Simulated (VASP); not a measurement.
Wanted: the native input for a VASP 6.6.1 run.

```yaml
Task: relaxation of cell and atoms
Functional: r2SCAN
Potentials_or_basis: VASP PAW PBE potentials, release 64 (Se)
Cutoff: 600 eV
k_mesh: 6 × 6 × 6
Occupations: gaussian, width 0.1 eV
Spin: no spin polarisation
Dipole_correction: no
Further_INCAR_settings: ALGO = Normal; EDIFF = 1e-07; IBRION = 2; EDIFFG = -0.04; NSW = 90; ISIF = 3
```

Se:

```xyz
2
Lattice="-2.9169 2.9169 1.5912 2.9169 -2.9169 1.5912 2.9169 2.9169 -1.5912" Properties=species:S:1:pos:R:3 pbc="T T T"
Se    0.0000    0.0000    0.0000
Se    0.0000    2.9169    0.7956
```

The input as run:

POSCAR

```
Se
1.0
   -2.9168893579      2.9168893579      1.5912169889
    2.9168893579     -2.9168893579      1.5912169889
    2.9168893579      2.9168893579     -1.5912169889
Se
2
Direct
    0.0000000000      0.0000000000      0.0000000000
    0.7500000000      0.2500000000      0.5000000000
```

INCAR.step1

```
SYSTEM = Se
PREC     = Accurate       ! precision mode
ENCUT    = 600            ! plane-wave cutoff, eV
ISMEAR   = 0              ! smearing method
SIGMA    = 0.1            ! smearing width, eV
LREAL    = .FALSE.        ! projectors in reciprocal space
LASPH    = .TRUE.         ! aspherical terms in the spheres
NELM     = 60             ! most SCF steps
GGA      = PE             ! functional
ALGO     = Normal         ! electronic algorithm
EDIFF    = 1E-4           ! SCF threshold, eV
LWAVE    = .TRUE.         ! write WAVECAR
LCHARG   = .FALSE.        ! write CHGCAR
```

INCAR.step2

```
SYSTEM = Se
PREC     = Accurate       ! precision mode
ENCUT    = 600            ! plane-wave cutoff, eV
EDIFF    = 1E-7           ! SCF threshold, eV
ISMEAR   = 0              ! smearing method
SIGMA    = 0.1            ! smearing width, eV
LREAL    = .FALSE.        ! projectors in reciprocal space
LASPH    = .TRUE.         ! aspherical terms in the spheres
NELM     = 60             ! most SCF steps
ALGO     = Normal         ! electronic algorithm
ISIF     = 3              ! what is computed and relaxed
LWAVE    = .FALSE.        ! write WAVECAR
LCHARG   = .FALSE.        ! write CHGCAR
METAGGA  = R2SCAN         ! meta-GGA
LMIXTAU  = .TRUE.       
IBRION   = 2              ! ionic algorithm
NSW      = 90             ! ionic steps
EDIFFG   = -0.04          ! ionic threshold
ISTART   = 1
```

KPOINTS

```
regular mesh
0
G
  6 6 6
  0 0 0
```

Potentials or basis: VASP PAW PBE potentials, release 64 (Se).

Run with:

```bash
$ cat potpaw_PBE.64/Se/POTCAR > POTCAR
$ cp INCAR.step1 INCAR
$ mpirun -np 1 vasp_std > vasp.out
$ cp INCAR.step2 INCAR
$ mpirun -np 1 vasp_std > vasp.out
```

Results of the run:

```json
{
 "Relaxed volume": "22.55 Å³/atom",
 "Relaxed cell": "a = 4.109 Å, b = 4.109 Å, c = 4.109 Å, α = 98.30°, β = 98.30°, γ = 135.34°",
 "Space group after relaxing (to 0.1 Å)": "I4_1/amd (No. 141)",
 "Energy gained by relaxing": "175.6 meV/atom",
 "Ionic steps": "6",
 "Pressure after relaxing": "-0.1 GPa",
 "Band gap on the k mesh": "zero (bands 6 and 7 overlap by 1.53 eV)"
}
```

Caveat: the k points lie up to 0.39 Å⁻¹ apart in the final cell, too coarse for converged energies and pressures of a metal; the volume moved by over 15 % at a fixed basis, so the end points are rough; the PAW data sets were made with another functional, which shifts forces and pressure a little.

Run time: 18 min on 1 thread of Oxide Virtual Turin-like Processor, with other jobs on the host, peak memory 0.2 GiB.
